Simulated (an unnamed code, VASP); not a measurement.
# Two plane-wave programs on GaSb

```
CELL_PARAMETERS angstrom
0.00000 3.02509 3.02509
3.02509 0.00000 3.02509
3.02509 3.02509 0.00000
ATOMIC_POSITIONS crystal
Ga 0.00000 0.00000 0.00000
Sb 0.75000 0.75000 0.75000
```

Alike in both runs: task single point; functional revPBE; dispersion D4; k mesh 6 × 6 × 6; occupations gaussian, width 0.05 eV; no spin polarisation.

```csv
,VASP,unnamed code
version,VASP 6.6.1,unnamed code
potentials or method,"VASP PAW PBE potentials, release 64 (Ga_d, Sb)","scalar-relativistic, plane waves, PAW"
plane-wave cutoff (eV),500,420
valence electrons in the cell,18,28
```

|  | VASP | unnamed code | unnamed code less VASP |
| --- | --- | --- | --- |
| gap on the k mesh at the Fermi level (eV) | 0.35 | 0.35 | -0.002 |
| least direct gap on the mesh (eV) | 0.35 | 0.35 | -0.002 |
| pressure (GPa) | 1.2 | 1.2 | -0.07 |

VASP's potentials were made for PBE, not for revPBE. VASP's potentials hold 18 valence electrons a cell and the unnamed code's 28, so a difference there can come from the potentials and not from the codes.

Neither program's run includes spin-orbit coupling.

How long it took:

|  | VASP | unnamed code |
| --- | --- | --- |
| wall time | not given | 0.69 s |
| run on | 1 core | 4 threads |
| processor | Intel Xeon (Emerald Rapids) | Arm Neoverse V1 |
| launch command | `mpirun -np 1 vasp_std > vasp.out` | `dft run input.yaml --threads 4 --pin off --max-ram 8192MiB --backend cpu --events-out ev --progress --plain --runs-dir out` |

Each run was timed once on a shared host, so it is rough. A time includes anything else that the run computed. The unnamed code was a development build.
